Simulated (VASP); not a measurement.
# In2SbN3 (P-6m2) in VASP: notebook

In2SbN3 is run at these levels: PBE; tasks: single point, relaxation of cell and atoms.

Program: VASP 6.6.1. These are calculated values, not measurements. Logs are shortened: lines on timing, memory, paths and dates and some standing lists are left out, and cuts for length are marked.

## (1) The cell of the first run

Symmetry: P-6m2, No. 187, hexagonal system. The conventional cell has a = 3.652 Å, b = 3.652 Å, c = 9.662 Å, α = 90.00°, β = 90.00°, γ = 120.00°. Within 3.8 Å of In (site symmetry 3m) lie 9 N at 2.74 to 3.73 Å and 7 In at 3.51 to 3.65 Å and 3 Sb at 3.73 Å. Within 2.8 Å of Sb (site symmetry -6m2) lie 3 N at 2.11 Å. Within 2.8 Å of N (site symmetry -6m2) lie 3 N at 2.11 Å and 6 In at 2.74 Å. N (site symmetry -6m2) has 3 Sb at 2.11 Å within 2.8 Å. Within 2.8 Å of N (site symmetry -6m2) lie 3 N at 2.11 Å and 6 In at 2.74 Å.

The cell was generated, and may not be a known phase.

## (2) Single point, PBE

File INCAR:

```
ALGO = Normal
EDIFF = 1E-6
ENCUT = 600
GGA = PE
GGA_COMPAT = F
ISIF = 2
ISMEAR = 0
LASPH = T
LCHARG = F
LREAL = F
LWAVE = F
NBANDS = 32
NELM = 120
PREC = Accurate
SIGMA = 0.15
```

File KPOINTS:

```
k-points
0
Gamma
  3 3 2
```

File POSCAR:

```
In2SbN3
1.0
    3.6517098032      0.0000000026      0.0000000000
   -1.8258549038      3.1624734555      0.0000000000
    0.0000000000      0.0000000000      9.6621905189
In Sb N
2 1 3
Direct
    0.6666666667      0.3333333333      0.3183072462
    0.6666666667      0.3333333333      0.6816927538
    0.0000000000      0.0000000000      0.0000000000
    0.0000000000      0.0000000000      0.5000000000
    0.3333333333      0.6666666667      0.0000000000
    0.3333333333      0.6666666667      0.5000000000
```

Potentials or basis: VASP PAW PBE potentials, release 64 (In_d, Sb, N).

Started as:

```
$ cat potpaw_PBE.64/In_d/POTCAR potpaw_PBE.64/Sb/POTCAR potpaw_PBE.64/N/POTCAR > POTCAR
$ mpirun -np 1 vasp_std > vasp.out
```

OUTCAR:

```text
EDIFF = 1E-6
   ENCUT = 600
   GGA = PE
   ISIF = 2
   ISMEAR = 0
   LASPH = T
   LREAL = F
   NELM = 120
   PREC = Accurate

 ion  position               nearest neighbor table
   1  0.667  0.333  0.318-   4 2.74   6 2.74   6 2.74   4 2.74   4 2.74   6 2.74   2 3.51   3 3.73
                             3 3.73   3 3.73
   2  0.667  0.333  0.682-   4 2.74   6 2.74   6 2.74   4 2.74   4 2.74   6 2.74   1 3.51   3 3.73
                             3 3.73   3 3.73
   3  0.000  0.000  0.000-   5 2.11   5 2.11   5 2.11   1 3.73   2 3.73   2 3.73   1 3.73   2 3.73
                             1 3.73
   4  0.000  0.000  0.500-   1 2.74   2 2.74   1 2.74   2 2.74   1 2.74   2 2.74
   5  0.333  0.667  0.000-   3 2.11   3 2.11   3 2.11
   6  0.333  0.667  0.500-   1 2.74   2 2.74   1 2.74   2 2.74   1 2.74   2 2.74

  LATTYP: Found a hexagonal cell.
 ALAT       =     3.6517098032
 C/A-ratio  =     2.6459360244

  Lattice vectors:

 A1 = (   3.6517098032,   0.0000000026,   0.0000000000)
 A2 = (  -1.8258549038,   3.1624734555,   0.0000000000)
 A3 = (   0.0000000000,   0.0000000000,   9.6621905189)

Analysis of symmetry for initial positions (statically):
=====================================================================
 Subroutine PRICEL returns:
 Original cell was already a primitive cell.

 Routine SETGRP: Setting up the symmetry group for a
 hexagonal supercell.

 Subroutine GETGRP returns: Found 12 space group operations
 (whereof 12 operations were pure point group operations)
 out of a pool of 24 trial point group operations.

The static configuration has the point symmetry D_3h.

Analysis of symmetry for dynamics (positions and initial velocities):
=====================================================================
 Subroutine PRICEL returns:
 Original cell was already a primitive cell.

 Routine SETGRP: Setting up the symmetry group for a
 hexagonal supercell.

 Subroutine GETGRP returns: Found 12 space group operations
 (whereof 12 operations were pure point group operations)
 out of a pool of 24 trial point group operations.

The dynamic configuration has the point symmetry D_3h.

 Subroutine INISYM returns: Found 12 space group operations
 (whereof 12 operations are pure point group operations),
 and found     1 'primitive' translations

[... 84 lines left out ...]
   LREAL  =      F    real-space projection
   EDIFFG = 0.1E-04   stopping-criterion for IOM
   NSW    =      0    number of steps for IOM
   IBRION =     -1    ionic relax: 0-MD 1-quasi-New 2-CG
   NFREE  =      0    steps in history (QN), initial steepest desc. (CG)
   ISIF   =      2    stress and relaxation
   ISYM   =      2    0-nonsym 1-usesym 2-fastsym
   POTIM  = 0.5000    time-step for ionic-motion
   TEBEG  =    0.0;   TEEND  =   0.0 temperature during run
   PSTRESS=    0.0 pullay stress
   NELECT =      46.0000    total number of electrons
   NUPDOWN=      -1.0000    fix difference up-down
   EMIN   =  10.00;   EMAX   =-10.00  energy-range for DOS
   EFERMI =   0.00;   METHOD = LEGACY
   ISMEAR =     0;   SIGMA  =   0.15  broadening in eV -4-tet -1-fermi 0-gaus
   EFERMI_NEDOS =   21; number of points for ismear=-14 and -15
   IALGO  =     38    algorithm
   IMIX   =      4    mixing-type and parameters
     AMIX     =   0.40;   BMIX     =  1.00
     AMIX_MAG =   1.60;   BMIX_MAG =  1.00
  volume/ion in A,a.u.               =      18.60       125.50
  Fermi-wavevector in a.u.,A,eV,Ry     =   1.218413  2.302467 20.198260  1.484530
  Thomas-Fermi vector in A             =   2.353700
   LORBIT       =      0    0 simple, 1 ext, 2 COOP (PROOUT), +10 PAW based schemes
   GGA     = PE    functional components
   LHFCALC =     F    Hartree Fock is set to
   AEXX    =    0.0000 exact exchange contribution
   IVDW    =     0    specifies the selected vdW correction
   LEPSILON=     F    determine dielectric tensor
   LRPA    =     F    only Hartree local field effects (RPA)
 non-spin polarized calculation
 Gauss-broadening in eV      SIGMA  =   0.15
  energy-cutoff  :      600.00
  volume of cell :      111.58
 maximum number of plane-waves:      3770
 NGX is ok and might be reduce to    30

 number of electron      45.9999999 magnetization

 Free energy of the ion-electron system (eV)
  ---------------------------------------------------
  ext. energy  EPLUGINS =         0.00000000
  ---------------------------------------------------
  free energy    TOTEN  =       -26.30373928 eV

  energy without entropy =      -26.27735739  energy(sigma->0) =      -26.29054834

 E-fermi :   5.8316     XC(G=0): -10.0897

 val. band max:        5.7848958433   @ k =   0.3333  -0.0000   0.5000
 cond. band min:       6.2672135185   @ k =   0.0000   0.0000   0.0000
 fundamental gap:      0.4823176752
 Fermi energy:         5.8316115061

 k-point     1 :       0.0000    0.0000    0.0000
  band No.  band energies     occupation
      1     -10.3495      2.00000
      2     -10.2592      2.00000
      3      -8.1194      2.00000
      4      -8.0618      2.00000
      5      -8.0618      2.00000
      6      -8.0449      2.00000
[... 199 lines left out ...]
     31       9.7537      0.00000
     32       9.8309      0.00000

------------------------ aborting loop because EDIFF is reached ----------------------------------------

  FORCE on cell =-STRESS in cart. coord.  units (eV):
  Direction    XX          YY          ZZ          XY          YZ          ZX
  --------------------------------------------------------------------------------------
  -------------------------------------------------------------------------------------
  Total        0.0518487      0.0518487      0.2258401      0.0000000      0.0000000      0.0000000
  in kB        0.7444743      0.7444743      3.2427454      0.0000000      0.0000000      0.0000000
  external PRESSURE =       1.5772313 kB  Pullay stress =       0.0000000 kB

 VOLUME and BASIS-vectors are now :
 -----------------------------------------------------------------------------
  energy-cutoff  :      600.00
  volume of cell :      111.58
      direct lattice vectors                 reciprocal lattice vectors
     3.651709803  0.000000003  0.000000000     0.273844323  0.158104094  0.000000000
    -1.825854904  3.162473455  0.000000000    -0.000000000  0.316208188  0.000000000
     0.000000000  0.000000000  9.662190519     0.000000000  0.000000000  0.103496200

 POSITION                                       TOTAL-FORCE (eV/Angst)
 -----------------------------------------------------------------------------------
      1.82585      1.05416      3.07555        -0.000000      0.000000      0.009908
      1.82585      1.05416      6.58665        -0.000000      0.000000     -0.009908
      0.00000      0.00000      0.00000        -0.000000     -0.000000      0.000000
      0.00000      0.00000      4.83110        -0.000000      0.000000      0.000000
     -0.00000      2.10832      0.00000         0.000000      0.000000      0.000000
     -0.00000      2.10832      4.83110         0.000000      0.000000      0.000000
 -----------------------------------------------------------------------------------
    total drift:                                0.000000     -0.000000      0.000000

  FREE ENERGIE OF THE ION-ELECTRON SYSTEM (eV)
  ---------------------------------------------------
  free  energy   TOTEN  =       -26.3037392840 eV

  energy  without entropy=      -26.2773573949  energy(sigma->0) =      -26.29054834
```

stdout:

```text
POSCAR found type information on POSCAR InSbN
 POSCAR found :  3 types and       6 ions
 scaLAPACK will be used
 LDA part: xc-table for (Slater+PW92), standard interpolation
 POSCAR, INCAR and KPOINTS ok, starting setup
 FFT: planning ... GRIDC
 FFT: planning ... GRID_SOFT
 FFT: planning ... GRID
 WAVECAR not read
 entering main loop
```

Run time: 41 s. Hardware: 1 thread of Intel Xeon (Emerald Rapids), shared host; peak memory 0.26 GiB.

What came out:

* Free energy: -26.3037 eV
* Pressure: 0.2 GPa
* Largest force: 0.010 eV/Å
* Band gap on the k mesh: zero (bands 23 and 24 overlap by 0.87 eV)

Forces in eV/Å, atoms in the order of the input:
```
In   0.000  0.000  0.010
In   0.000  0.000 -0.010
Sb   0.000  0.000  0.000
N    0.000  0.000  0.000
N    0.000  0.000  0.000
N    0.000  0.000  0.000
```

Stress tensor (GPa, compression positive):
```
0.07 0.00 0.00
0.00 0.07 0.00
0.00 0.00 0.32
```

Levels at points of the mesh, in eV from the Fermi level:
| k point | band 20 | band 21 | band 22 | band 23 | band 24 | band 25 | band 26 | band 27 |
| --- | --- | --- | --- | --- | --- | --- | --- | --- |
| (0.00, 0.00, 0.00) | -3.49 | -3.45 | -0.50 | 0.44 | 0.44 | 0.44 | 3.03 | 3.35 |
| (0.00, 0.00, 0.50) | -3.49 | -2.74 | -0.99 | 0.44 | 0.44 | 0.44 | 2.22 | 3.99 |

Caveat: the k points lie up to 0.66 Å⁻¹ apart, too coarse for converged energies and pressures of a metal; spin-orbit coupling is left out, which moves the levels of the heavy elements.

## (3) Single point, PBE

This run uses another cell than the first one, of 24.77 Å³/atom.

File INCAR:

```
SYSTEM = In2SbN3
ALGO = Normal
EDIFF = 1E-6
ENCUT = 600
GGA = PE
GGA_COMPAT = .FALSE.
ISIF = 2
ISMEAR = 0
LASPH = .TRUE.
LCHARG = .FALSE.
LREAL = .FALSE.
LWAVE = .FALSE.
NBANDS = 32
NELM = 120
PREC = Accurate
SIGMA = 0.15
```

File KPOINTS:

```
k-points
0
G
  3 3 2
  0 0 0
```

File POSCAR:

```
In2SbN3
1.0
    5.4109820950     -0.0000000033      0.0000000000
   -2.7054910446      4.6860479554      0.0000000000
    0.0000000000      0.0000000000      5.8620602391
In Sb N
2 1 3
Direct
    0.0000000000      0.0000000000      0.5000000000
    0.3333333333      0.6666666667      0.5000000000
    0.6666666667      0.3333333333      0.5000000000
    0.0000000000      0.0000000000      0.0000000000
    0.3333333333      0.6666666667      0.0935263602
    0.3333333333      0.6666666667      0.9064736398
```

Potentials or basis: VASP PAW PBE potentials, release 64 (In_d, Sb, N).

Started as:

```
$ cat potpaw_PBE.64/In_d/POTCAR potpaw_PBE.64/Sb/POTCAR potpaw_PBE.64/N/POTCAR > POTCAR
$ mpirun -np 1 vasp_std > vasp.out
```

Wall time 93 s (1 thread of Intel Xeon (Emerald Rapids), shared host); peak memory 0.33 GiB.

Results (log left out):

```
Free energy            : -26.8002 eV
Pressure               : 0.9 GPa
Largest force          : 1.658 eV/Å
Band gap on the k mesh : zero (bands 23 and 24 overlap by 0.92 eV)
```

Forces in eV/Å, atoms in the order of the input:
```
In   0.000  0.000  0.000
In   0.000  0.000  0.000
Sb   0.000  0.000  0.000
N    0.000  0.000  0.000
N    0.000  0.000  1.658
N    0.000  0.000 -1.658
```

Stress tensor (GPa, compression positive):
```
0.57 0.00 0.00
0.00 0.57 0.00
0.00 0.00 1.64
```

Levels at points of the mesh, in eV from the Fermi level:
```tsv
k point	band 20	band 21	band 22	band 23	band 24	band 25	band 26	band 27
(0.00, 0.00, 0.00)	-1.89	-1.89	-0.60	-0.60	-0.23	0.20	0.44	0.44
(0.00, 0.00, 0.50)	-1.92	-1.34	-0.98	-0.68	-0.68	-0.09	-0.09	1.00
```

Caveat: the k points lie up to 0.54 Å⁻¹ apart, too coarse for converged energies and pressures of a metal; the standard files for N, O and F lose accuracy on very short bonds; spin-orbit coupling is left out, which moves the levels of the heavy elements; forces of over 1 eV/Å act on the atoms, so gaps and moduli don't describe the material at rest.

## (4) Relaxation of cell and atoms, PBE

This run uses another cell than the first one, of 17.85 Å³/atom.

File INCAR:

```
PREC = Accurate
ENCUT = 600
EDIFF = 1E-7
ISMEAR = 0
SIGMA = 0.15
LREAL = False
LASPH = True
NELM = 120
ALGO = Normal
ISIF = 3
LWAVE = False
LCHARG = False
GGA = PE
IBRION = 2
NSW = 36
EDIFFG = -0.08
GGA_COMPAT = False
NELMIN = 4
```

File KPOINTS:

```
regular mesh
0
Gamma
  3 3 2
```

File POSCAR:

```
In2SbN3
1.0
    4.0450663300      0.0000000000      0.0000000000
   -2.0225331700      3.5031302000      0.0000000000
    0.0000000000      0.0000000000      7.5598361200
In Sb N
2 1 3
Direct
    0.6666666700      0.3333333300      0.2480740000
    0.6666666700      0.3333333300      0.7519260000
    0.0000000000      0.0000000000      0.0000000000
    0.0000000000      0.0000000000      0.5000000000
    0.3333333300      0.6666666700      0.0000000000
    0.3333333300      0.6666666700      0.5000000000
```

Started as:

```
$ cat potpaw_PBE.64/In_d/POTCAR potpaw_PBE.64/Sb/POTCAR potpaw_PBE.64/N/POTCAR > POTCAR
$ mpirun -np 1 vasp_std > vasp.out
```

Run time: 7.2 min. Hardware: 1 thread of Intel Xeon 8481C, shared host; peak memory 0.27 GiB.

Results (log left out):

| Property | Result |
| --- | --- |
| Free energy | -26.2640 eV |
| Relaxed volume | 18.14 Å³/atom |
| Relaxed cell | a = 3.660 Å, b = 3.660 Å, c = 9.385 Å, α = 90.00°, β = 90.00°, γ = 120.00° |
| Space group after relaxing (to 0.1 Å) | P-6m2 (No. 187) |
| Energy gained by relaxing | 466.8 meV/atom |
| Ionic steps | 19 |
| Pressure after relaxing | 0.3 GPa |
| Largest force after relaxing | 0.024 eV/Å |
| Band gap on the k mesh | zero (bands 23 and 24 overlap by 0.87 eV) |

Forces on the atoms (eV/Å):
```
In   0.000  0.000  0.024
In   0.000  0.000 -0.024
Sb   0.000  0.000  0.000
N    0.000  0.000  0.000
N    0.000  0.000  0.000
N    0.000  0.000  0.000
```

Stress tensor (GPa, compression positive):
```
0.10 0.00 0.00
0.00 0.10 0.00
0.00 0.00 0.63
```

The path:
```
step  energy change (eV)  largest force (eV/Å)  pressure (GPa)  volume (Å³)
   1              0.0000                2.9378           -3.77       107.13
   2             -1.2756                2.5316           -0.82       100.57
   3             -0.1035                1.7381           40.22        80.73
   4             -2.0926                1.6432            5.22        94.32
   5             -2.1546                1.1599            9.87        91.22
   6             -2.6847                0.0773            1.87       101.87
   7             -2.6958                0.2843            0.65       104.69
   8             -2.6965                0.2577            0.81       104.29
   9             -2.7162                0.1519            0.05       105.71
  10             -2.7345                0.0151           -1.23       108.43
  11             -2.7459                0.0086           -1.07       108.53
  12             -2.7762                0.0703           -0.70       108.79
  13             -2.7647                0.4834           -0.29       109.22
  14             -2.7865                0.2275           -0.58       108.97
  15             -2.7866                0.2435           -0.56       108.99
  16             -2.7910                0.1836           -0.13       108.52
  17             -2.7936                0.0879            0.56       107.80
  18             -2.7964                0.0671            0.46       108.15
  19             -2.8006                0.0240            0.27       108.87
```

Final structure:
```
CELL_PARAMETERS angstrom
3.65982 0.00000 0.00000
-1.82991 3.16950 0.00000
0.00000 0.00000 9.38532
ATOMIC_POSITIONS crystal
In 0.66667 0.33333 0.31486
In 0.66667 0.33333 0.68514
Sb 0.00000 0.00000 0.00000
N 0.00000 0.00000 0.50000
N 0.33333 0.66667 0.00000
N 0.33333 0.66667 0.50000
```

Levels at points of the mesh, in eV from the Fermi level:
| k point | band 20 | band 21 | band 22 | band 23 | band 24 | band 25 | band 26 | band 27 |
| --- | --- | --- | --- | --- | --- | --- | --- | --- |
| (0.00, 0.00, 0.00) | -3.56 | -3.36 | -0.33 | 0.32 | 0.32 | 0.36 | 3.12 | 3.44 |
| (0.00, 0.00, 0.50) | -3.56 | -2.54 | -0.86 | 0.32 | 0.32 | 0.35 | 2.21 | 3.83 |

Caveat: the k points lie up to 0.66 Å⁻¹ apart in the final cell, too coarse for converged energies and pressures of a metal; a cell axis changed by over 15 % at a fixed basis, so the end point is rough; spin-orbit coupling is left out, which moves the levels of the heavy elements.

## (5) The runs side by side

| task | cell | gap on the mesh (eV) | pressure (GPa) | largest force (eV/Å) |
| --- | --- | --- | --- | --- |
| single point | a = 3.652, b = 3.652, c = 9.662 Å, angles 90.0, 90.0, 120.0°, 6 atoms, atomic positions A | none | 0.2 | 0.01 |
| single point | a = 5.411, b = 5.411, c = 5.862 Å, angles 90.0, 90.0, 120.0°, 6 atoms, atomic positions B | none | 0.9 | 1.66 |
| relaxation of cell and atoms | relaxed from a = 4.045, b = 4.045, c = 7.560 Å, angles 90.0, 90.0, 120.0°, 6 atoms, atomic positions C | none | 0.3 | 0.02 |

Alike in all rows: level PBE; potentials or basis VASP PAW PBE potentials, release 64 (In_d, Sb, N); no spin polarisation; k mesh 3 × 3 × 2; cutoff (eV) 600; smearing gaussian 0.15 eV.

Caveats: all runs use coarse meshes; spin-orbit coupling is left out, which moves the levels of the heavy elements; the standard files for N, O and F lose accuracy on very short bonds (at least some runs); forces of over 1 eV/Å act on the atoms, so gaps and moduli don't describe the material at rest (at least some runs); a cell axis changed by over 15 % at a fixed basis, so the end point is rough (at least some runs).

Total energies depend on the potentials used, so only differences within one code and one set of settings carry meaning.

The gap in the log of VASP goes by the Fermi energy; the results here count the filled bands.